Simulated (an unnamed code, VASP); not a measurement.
# CuO: VASP beside the unnamed code

```
Cu O
1.0
     2.01717   -2.18189    0.00000
     2.01717    2.18189    0.00000
     0.00000    0.00000    5.22378
Cu O
2 2
Cartesian
  1.0086 -1.0909 0.0000
  1.0086 1.0909 2.6119
  2.0172 0.0000 1.3059
  2.0172 0.0000 3.9178
```

Alike in both runs: task single point; functional PBEsol; k mesh 9 × 9 × 5; occupations fermi-dirac, width 0.05 eV; no spin polarisation.

|  | VASP | unnamed code |
| --- | --- | --- |
| version | VASP 6.6.1 | unnamed code |
| potentials or method | VASP PAW PBE potentials, release 64 (Cu_sv_GW, O) | unnamed-code PAW |
| plane-wave cutoff (eV) | 820 | 420 |
| valence electrons in the cell | 50 | 50 |

VASP gave:

```
gap on the k mesh at the Fermi level (eV)                     : none
pressure (GPa)                                                : -12.0
traceless stress, the component that is largest in VASP (GPa) : -2.93
```

Problem. Estimate the unnamed code's values.

Solution. gap on the k mesh at the Fermi level (eV): none; pressure (GPa): -11.2; traceless stress, the component that is largest in VASP (GPa): -2.95.

VASP's potentials were made for PBE, not for PBEsol. A gap of «none» marks a metal or a gap that the smearing closes.

Cost of the runs:

|  | VASP | unnamed code |
| --- | --- | --- |
| wall time | not given | 3.2 s |
| run on | 1 core | 2 threads |
| processor | AMD EPYC 7R13 (Zen 3) | AMD EPYC 7R13 (Zen 3) |
| launch command | `mpirun -np 1 vasp_std > vasp.out` | `dft run input.yaml --threads 2 --pin off --max-ram 5632MiB --backend cpu --events-out ev --progress --plain --runs-dir out` |

Each run was timed once on a host shared with other jobs, which can slow it. A time includes anything else that the run computed. The unnamed code was a development build.
